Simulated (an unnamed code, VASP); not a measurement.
**PtS2 in VASP and in the unnamed code**

```
Pt S
1.0
     3.43439    0.00000    0.00000
    -1.71719    2.97427    0.00000
     0.00000    0.00000    5.03522
Pt S
1 2
Direct
  0.00000 0.00000 0.00000
  0.33333 0.66667 0.21354
  0.66667 0.33333 0.78646
```

Alike in both runs: task single point; functional PBE; k mesh 12 × 12 × 8; occupations gaussian, width 0.05 eV; no spin polarisation.

|  | VASP | unnamed code |
| --- | --- | --- |
| version | VASP 6.6.1 | unnamed code |
| potentials or method | VASP PAW PBE potentials, release 64 (Pt, S) | scalar-relativistic, plane waves, PAW |
| plane-wave cutoff (eV) | 520 | 420 |
| valence electrons in the cell | 22 | 30 |

```tsv
	VASP	unnamed code	unnamed code less VASP
gap on the k mesh at the Fermi level (eV)	1.12	1.11	-0.011
least direct gap on the mesh (eV)	1.21	1.20	-0.014
pressure (GPa)	34.1	34.8	+0.62
traceless stress, the component that is largest in VASP (GPa)	-7.90	-8.16	-0.256
rms of the force components (eV/Å)	1.684	1.710	+0.0258
```

Atom by atom the forces differ by 0.026 eV/Å (rms over components). Both programs put the cell under a high pressure, so it lies far from rest at this level. With one functional, cell and mesh, what is left measures potentials, basis and numerics. VASP's potentials hold 22 valence electrons a cell and the unnamed code's 30, so a difference there can come from the potentials and not from the codes.

Spin-orbit coupling is off throughout.

Time and hardware:

- unnamed code: 22 s of wall time on 1 thread (processor not recorded), started by `dft run input.yaml --threads 1 --pin off --max-ram 1331MiB --backend cpu --events-out ev --progress --plain --runs-dir out`.

Each run was timed once on a host shared with other jobs, which can slow it. A time includes anything else that the run computed. The unnamed code was a development build.
